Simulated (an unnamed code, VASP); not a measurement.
# Two plane-wave programs on SiGe3Ru

```
Si Ge Ru
1.0
     4.67760    0.00000    0.00000
     0.00000    4.67760    0.00000
     0.00000    0.00000    4.67760
Si Ge Ru
1 3 1
Direct
  0.50000 0.50000 0.50000
  0.00000 0.50000 0.50000
  0.50000 0.00000 0.50000
  0.50000 0.50000 0.00000
  0.00000 0.00000 0.00000
```

Change from the starting cell: species swapped into the ScBRh3 type (Pm-3m, No. 221).

Alike in both runs: functional PBE; k mesh 8 × 8 × 8; occupations gaussian, width 0.1 eV; collinear spin.

The unnamed code relaxed the structure, and its values are those at the end. VASP's run is a single point on that final structure, the one shown.

|  | VASP | unnamed code |
| --- | --- | --- |
| version | VASP 6.6.1 | unnamed code |
| potentials or method | VASP PAW PBE potentials, release 64 (Si, Ge_d, Ru_pv), cutoff 500 eV | scalar-relativistic, plane waves, PAW |
| valence electrons in the cell | 60 | 62 |

The unnamed code gave:

- gap on the k mesh at the Fermi level (eV): none
- pressure (GPa): 0.0
- net moment per atom (μB): 0.32
- size of the moment on the site where the two differ most (μB): 1.67

**Question.** Estimate VASP's values.

**Answer.** gap on the k mesh at the Fermi level (eV): none; pressure (GPa): -0.1; net moment per atom (μB): 0.32; size of the moment on the site where the two differ most (μB): 1.59.

Site moments also hang on the region over which each program counts them. A gap of «none» marks a metal or a gap that the smearing closes. VASP's potentials hold 60 valence electrons a cell and the unnamed code's 62, so a difference there can come from the potentials and not from the codes.

Cost of the runs:

- unnamed code: 223 s of wall time on 1 thread of an Intel Xeon at 2.5 GHz (Skylake/Cascade Lake), started by `dft run input.yaml --threads 1 --pin off --max-ram 2560MiB --backend cpu --events-out ev --progress --plain --runs-dir out`.

Each time is that of a single run on a shared host, so it is rough. The unnamed code's time covers its whole relaxation, of 4 steps. The unnamed code was a development build. These times show the scale of the cost.
